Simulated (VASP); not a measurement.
## Ga3Sb: single point with PBEsol

Ga3Sb:

```xyz
4
Lattice="-2.1663 2.2355 4.7838 2.1768 -2.1594 4.7541 2.1316 2.1248 -4.7493" Properties=species:S:1:pos:R:3 pbc="T T T"
Ga   -0.0140    2.1400    2.3726
Ga    2.1651    0.1486    2.3359
Ga    0.0576    0.1706    4.7131
Sb    0.0509   -0.0711    0.0805
```

```yaml
Program: VASP 6.6.1
Task: single point
Functional: PBEsol
Potentials_or_basis: VASP PAW PBE potentials, release 64 (Ga_d, Sb)
Cutoff: 520 eV
k_mesh: 2 × 2 × 2
Occupations: gaussian, width 0.1 eV
Spin: no spin polarisation
Dipole_correction: no
Further_INCAR_settings: ALGO = Fast; EDIFF = 1e-07; NBANDS = 30
```

| Property | Result |
| --- | --- |
| Pressure | 2.3 GPa |
| Largest force | 0.366 eV/Å |
| Band gap on the k mesh | zero (band 22 reaches 7.59 eV, above the bottom of band 23 at 5.41 eV) |

Forces in eV/Å, atoms in the order of the input:
```
Ga  -0.012  0.201 -0.306
Ga  -0.089 -0.234  0.020
Ga   0.009  0.181  0.059
Sb   0.092 -0.147  0.227
```

Stress tensor (GPa, compression positive):
```
 5.06 -1.31  0.41
-1.31  8.52  1.53
 0.41  1.53 -6.79
```

Levels at points of the mesh, in eV from the Fermi level:
| k point | band 18 | band 19 | band 20 | band 21 | band 22 | band 23 | band 24 | band 25 | band 26 | band 27 |
| --- | --- | --- | --- | --- | --- | --- | --- | --- | --- | --- |
| (0.00, 0.00, 0.00) | -3.80 | -2.92 | -1.87 | -1.64 | -1.48 | -0.19 | -0.07 | 0.98 | 1.30 | 4.36 |
| (0.50, 0.00, 0.00) | -4.96 | -4.86 | -0.96 | -0.65 | 0.03 | 0.99 | 1.53 | 2.75 | 2.97 | 3.32 |
| (0.00, 0.50, 0.00) | -5.36 | -4.88 | -0.99 | -0.42 | -0.04 | 0.54 | 1.53 | 2.67 | 2.93 | 3.31 |
| (0.50, 0.50, 0.00) | -5.67 | -4.97 | -4.34 | -3.86 | -0.54 | -0.03 | 0.34 | 1.15 | 6.35 | 6.81 |
| (0.00, 0.00, 0.50) | -5.69 | -5.11 | -4.41 | -3.90 | -0.50 | 0.00 | 0.53 | 1.23 | 6.36 | 6.75 |
| (0.50, 0.00, 0.50) | -5.33 | -4.93 | -0.91 | -0.53 | -0.05 | 0.59 | 1.51 | 2.65 | 2.97 | 3.37 |
| (0.00, 0.50, 0.50) | -5.64 | -4.97 | -0.79 | -0.44 | 0.07 | 0.41 | 1.74 | 3.07 | 3.22 | 3.60 |
| (0.50, 0.50, 0.50) | -3.73 | -2.81 | -2.71 | -2.29 | 1.99 | 2.75 | 2.84 | 3.97 | 4.03 | 4.29 |

It took 68 s on 1 thread of Intel(R) Xeon(R) Platinum 8259CL CPU @ 2.50GHz (Skylake/Cascade Lake), with other jobs on the host, peak memory 0.25 GiB.

Caveat: the k points lie up to 1.03 Å⁻¹ apart; the PAW data sets were made with another functional, which shifts forces and pressure a little; spin-orbit coupling is left out, which moves the levels of the heavy elements.
